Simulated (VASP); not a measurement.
# BeS (Fm-3m) in VASP: G0W0 quasiparticle levels with LDA

Aim: the G0W0 quasiparticle levels of BeS with LDA.

Everything below comes from runs of VASP 6.6.1. Logs are shortened: lines on timing, memory, paths and dates and some standing lists are left out, and cuts for length are marked.

### 1 The cell of the first run

Symmetry: Fm-3m, No. 225, cubic system. Conventional cell: a = 4.635 Å, b = 4.635 Å, c = 4.635 Å, α = 90.00°, β = 90.00°, γ = 90.00°. Be (site symmetry m-3m) has 6 S at 2.32 Å within 3.1 Å. Within 3.1 Å of S (site symmetry m-3m) lie 6 Be at 2.32 Å.

### 2 G0W0 quasiparticle levels, LDA

The input, POSCAR:

```
BeS
1.0
    0.0000000000      2.3172972025      2.3172972025
    2.3172972025      0.0000000000      2.3172972025
    2.3172972025      2.3172972025      0.0000000000
Be S
1 1
Direct
    0.0000000000      0.0000000000      0.0000000000
    0.5000000000      0.5000000000      0.5000000000
```

The input, INCAR.step1:

```
PREC     = Accurate       # precision mode
ENCUT    = 500            # plane-wave cutoff, eV
EDIFF    = 1E-8           # SCF threshold, eV
ISMEAR   = 0              # smearing method
SIGMA    = 0.01           # smearing width, eV
LREAL    = F              # projectors in reciprocal space
LASPH    = T              # aspherical terms in the spheres
NELM     = 60             # most SCF steps
ALGO     = Normal         # electronic algorithm
LWAVE    = T              # write WAVECAR
LCHARG   = F              # write CHGCAR
GGA      = CA             # functional
```

The input, INCAR.step2:

```
PREC     = Accurate       # precision mode
ENCUT    = 500            # plane-wave cutoff, eV
EDIFF    = 1E-8           # SCF threshold, eV
ISMEAR   = 0              # smearing method
SIGMA    = 0.01           # smearing width, eV
LREAL    = F              # projectors in reciprocal space
LASPH    = T              # aspherical terms in the spheres
NELM     = 1              # most SCF steps
ALGO     = Exact          # electronic algorithm
LWAVE    = T              # write WAVECAR
LCHARG   = F              # write CHGCAR
GGA      = CA             # functional
NBANDS   = 97             # bands
LOPTICS  = T              # frequency-dependent dielectric function
ISTART   = 1
```

The input, INCAR.step3:

```
PREC     = Accurate       # precision mode
ENCUT    = 500            # plane-wave cutoff, eV
EDIFF    = 1E-8           # SCF threshold, eV
ISMEAR   = 0              # smearing method
SIGMA    = 0.01           # smearing width, eV
LREAL    = F              # projectors in reciprocal space
LASPH    = T              # aspherical terms in the spheres
ALGO     = EVGW0          # electronic algorithm
LWAVE    = F              # write WAVECAR
LCHARG   = F              # write CHGCAR
GGA      = CA             # functional
NELMGW   = 1            
NBANDS   = 97             # bands
ENCUTGW  = 140.0          # cutoff of the response function
NOMEGA   = 96             # frequency points
PRECFOCK = Fast         
ISTART   = 1            
NBANDSGW = 12           
OMEGAMAX = 20
```

The input, KPOINTS:

```
regular mesh
0
Gamma
  6 6 6
```

Potentials or basis: VASP PAW LDA potentials, release 64 (Be_GW, S_GW).

Command:

```
$ cat potpaw_LDA.64/Be_GW/POTCAR potpaw_LDA.64/S_GW/POTCAR > POTCAR
$ cp INCAR.step1 INCAR
$ mpirun -np 1 vasp_std > vasp.out
$ cp INCAR.step2 INCAR
$ mpirun -np 1 vasp_std > vasp.out
$ cp INCAR.step3 INCAR
$ mpirun -np 1 vasp_std > vasp.out
```

OUTCAR:

```text
PREC = Accurate
   ENCUT = 500
   EDIFF = 1E-8
   ISMEAR = 0
   LREAL = F
   LASPH = T
   GGA = CA
   NELMGW = 1
   ENCUTGW = 140.0
   PRECFOCK = Fast
   ISTART = 1

 ion  position               nearest neighbor table
   1  0.000  0.000  0.000-   2 2.32   2 2.32   2 2.32   2 2.32   2 2.32   2 2.32
   2  0.500  0.500  0.500-   1 2.32   1 2.32   1 2.32   1 2.32   1 2.32   1 2.32

  LATTYP: Found a face centered cubic cell.
 ALAT       =     4.6345944050

  Lattice vectors:

 A1 = (   0.0000000000,   2.3172972025,   2.3172972025)
 A2 = (   2.3172972025,   0.0000000000,   2.3172972025)
 A3 = (   2.3172972025,   2.3172972025,   0.0000000000)

Analysis of symmetry for initial positions (statically):
=====================================================================
 Subroutine PRICEL returns:
 Original cell was already a primitive cell.

 Routine SETGRP: Setting up the symmetry group for a
 face centered cubic supercell.

 Subroutine GETGRP returns: Found 48 space group operations
 (whereof 48 operations were pure point group operations)
 out of a pool of 48 trial point group operations.

The static configuration has the point symmetry O_h .

Analysis of symmetry for dynamics (positions and initial velocities):
=====================================================================
 Subroutine PRICEL returns:
 Original cell was already a primitive cell.

 Routine SETGRP: Setting up the symmetry group for a
 face centered cubic supercell.

 Subroutine GETGRP returns: Found 48 space group operations
 (whereof 48 operations were pure point group operations)
 out of a pool of 48 trial point group operations.

The dynamic configuration has the point symmetry O_h .

 Subroutine INISYM returns: Found 48 space group operations
 (whereof 48 operations are pure point group operations),
 and found     1 'primitive' translations

----------------------------------------------------------------------------------------

[... 81 lines left out ...]
   ENCUT  =  500.0 eV  36.75 Ry    6.06 a.u.   5.98  5.98  5.98*2*pi/ulx,y,z
   NELM   =     60;   NELMIN=  2; NELMDL=  0     # of ELM steps
   EDIFF  = 0.1E-07   stopping-criterion for ELM
   LREAL  =      F    real-space projection
   EDIFFG = 0.1E-06   stopping-criterion for IOM
   NSW    =      0    number of steps for IOM
   IBRION =     -1    ionic relax: 0-MD 1-quasi-New 2-CG
   NFREE  =      0    steps in history (QN), initial steepest desc. (CG)
   ISIF   =      0    stress and relaxation
   ISYM   =      3    0-nonsym 1-usesym 2-fastsym
   POTIM  = 0.5000    time-step for ionic-motion
   TEBEG  =    0.0;   TEEND  =   0.0 temperature during run
   PSTRESS=    0.0 pullay stress
   NELECT =       8.0000    total number of electrons
   NUPDOWN=      -1.0000    fix difference up-down
   EMIN   =  10.00;   EMAX   =-10.00  energy-range for DOS
   EFERMI =   0.00;   METHOD = LEGACY
   ISMEAR =     0;   SIGMA  =   0.01  broadening in eV -4-tet -1-fermi 0-gaus
   EFERMI_NEDOS =   21; number of points for ismear=-14 and -15
   IALGO  =     38    algorithm
   IMIX   =      4    mixing-type and parameters
     AMIX     =   0.40;   BMIX     =  1.00
     AMIX_MAG =   1.60;   BMIX_MAG =  1.00
  volume/ion in A,a.u.               =      12.44        83.97
  Fermi-wavevector in a.u.,A,eV,Ry     =   1.121450  2.119232 17.111356  1.257649
  Thomas-Fermi vector in A             =   2.258103
   LORBIT       =      0    0 simple, 1 ext, 2 COOP (PROOUT), +10 PAW based schemes
   GGA     = CA    functional components
   LHFCALC =     T    Hartree Fock is set to
   PRECFOCK=fast      Normal, Fast or Accurate (Low or Medium for compatibility)
   ENCUT4O =  -1.0   cutoff for four orbital integrals eV
   NKREDX  =     1    reduce k-point grid by
   NKREDY  =     1    reduce k-point grid by
   NKREDZ  =     1    reduce k-point grid by
   AEXX    =    1.0000 exact exchange contribution
   HFSCREEN=    0.0000 screening length (either q_TF or 0.3 A-1)
   HFSCREENC=   0.0000 screening length for correlation (either q_TF or 0.3 A-1)
   ENCUTFOCK=  -1.0 apply spherical cutoff to Coloumb kernel
   IVDW    =     0    specifies the selected vdW correction
   LEPSILON=     F    determine dielectric tensor
   LRPA    =     F    only Hartree local field effects (RPA)
   LRPAFORCE           =     F    calculate RPA forces
   ENCUTGW             = 140.0    cutoff for response function in eV
   ENCUTGWSOFT         = 112.0    soft cutoff for Coulomb kernel in GW response function in eV
   ENCUTLF             =  -1.0    cutoff for local field effects
   NELMGW              =     1    number of iterations in solving QP/BSE equation
   NELMHF              =     1    number of iterations in the inner HF iteration
   NKREDLFX            =     1    NKREDLFY  =   1   NKREDLFZ  =   1
 non-spin polarized calculation
 Gauss-broadening in eV      SIGMA  =   0.01
  energy-cutoff  :      500.00
  volume of cell :       24.89
 maximum number of plane-waves:       641
  NGX = 14; NGY = 14; NGZ = 14
   NGX = 11   NGY = 11   NGZ = 11
 maximum number of plane-waves:       101
 NGX is ok and might be reduce to    14

 QP shifts <psi_nk| G(iteration)W_0 |psi_nk>: iteration 1
 for sc-GW calculations column KS-energies equals QP-energies in previous step
 and V_xc(KS)=  KS-energies - (<T + V_ion + V_H > + <T+V_H+V_ion>^1  + <V_x>^1)

 k-point   1 :       0.0000    0.0000    0.0000
  band No.  KS-energies  QP-energies   sigma(KS)   V_xc(KS)     V^pw_x(r,r')   Z            occupation Imag(sigma)

      1      -8.9844      -9.5810     -13.5835     -12.7193     -21.2937       0.6904       2.0000       1.4919
      2       5.7533       5.2860     -14.2211     -13.6143     -15.8808       0.7700       2.0000       0.0301
      3       5.7533       5.2860     -14.2211     -13.6143     -15.8808       0.7700       2.0000       0.0301
      4       5.7533       5.2860     -14.2211     -13.6143     -15.8808       0.7700       2.0000       0.0301
      5      11.2665      11.7308     -11.3394     -11.9457      -6.3143       0.7658       0.0000      -0.0825
      6      14.7521      15.2854     -10.4271     -11.1103      -5.2805       0.7803       0.0000      -0.1142
      7      14.7521      15.2854     -10.4271     -11.1103      -5.2805       0.7803       0.0000      -0.1142
      8      14.7521      15.2854     -10.4271     -11.1103      -5.2805       0.7803       0.0000      -0.1142
      9      15.4522      16.0442     -10.0366     -10.8421      -3.4521       0.7350       0.0000      -0.3023
     10      15.4522      16.0442     -10.0366     -10.8421      -3.4521       0.7350       0.0000      -0.3023
     11      15.4522      16.0442     -10.0366     -10.8421      -3.4521       0.7350       0.0000      -0.3023
     12      17.9677      18.5341     -11.4878     -12.2293      -5.3957       0.7639       0.0000      -0.4509
[... 228 lines left out ...]
      1      -5.6297      -6.1031     -14.6741     -14.0185     -21.4275       0.7221       2.0000       1.0105
      2      -0.1404      -0.7188     -12.5312     -11.7285     -16.1981       0.7205       2.0000       0.1997
      3       1.5307       0.9526     -12.8604     -12.0763     -15.7978       0.7373       2.0000       0.1036
      4       2.2726       1.6876     -12.8689     -12.0819     -15.4111       0.7433       2.0000       0.0765
      5       9.1355       9.5512     -10.8621     -11.3989      -6.5327       0.7745       0.0000      -0.0596
      6      12.8514      13.3329     -10.4081     -11.0216      -5.5082       0.7848       0.0000      -0.0831
      7      13.5616      14.1762     -10.9580     -11.7776      -5.2177       0.7499       0.0000      -0.1724
      8      17.4613      18.1296     -11.7018     -12.5924      -5.3970       0.7504       0.0000      -0.2866
      9      18.2394      18.9128     -10.8425     -11.7606      -3.7149       0.7334       0.0000      -0.5336
     10      20.4080      21.0690     -10.3253     -11.1942      -3.1753       0.7607       0.0000      -0.7109
     11      23.5731      24.3023     -12.2618     -13.2602      -4.7633       0.7303       0.0000      -0.6512
     12      24.5179      25.2069     -12.0084     -12.9242      -4.3178       0.7524       0.0000      -1.1357
```

OUTCAR.step1:

```text
PREC = Accurate
   ENCUT = 500
   EDIFF = 1E-8
   ISMEAR = 0
   LREAL = F
   LASPH = T
[... 384 lines left out ...]
 -----------------------------------------------------------------------------------
      0.00000      0.00000      0.00000        -0.000000      0.000000      0.000000
      2.31730      2.31730      2.31730         0.000000     -0.000000     -0.000000
 -----------------------------------------------------------------------------------
    total drift:                               -0.000000     -0.000000      0.000000

  FREE ENERGIE OF THE ION-ELECTRON SYSTEM (eV)
  ---------------------------------------------------
  free  energy   TOTEN  =       -10.0881256316 eV

  energy  without entropy=      -10.0881256316  energy(sigma->0) =      -10.08812563
```

Run time: 2.7 min. Hardware: 1 thread of Intel Xeon 6975P-C (Granite Rapids), shared host; peak memory 0.45 GiB.

What came out:

```yaml
Quasiparticle_gap: 1.71 eV
Least_direct_quasiparticle_gap: 5.02 eV
Band_gap_of_the_starting_levels_on_the_mesh: 0.96 eV
Least_direct_gap_of_the_starting_levels_on_the_mesh: 4.15 eV
```

Caveat: the k points lie up to 0.39 Å⁻¹ apart; bands, screening cutoff and mesh are small and nothing is extrapolated, so the quasiparticle values aren't converged; the structure was generated, so it needn't be the stable form of BeS.
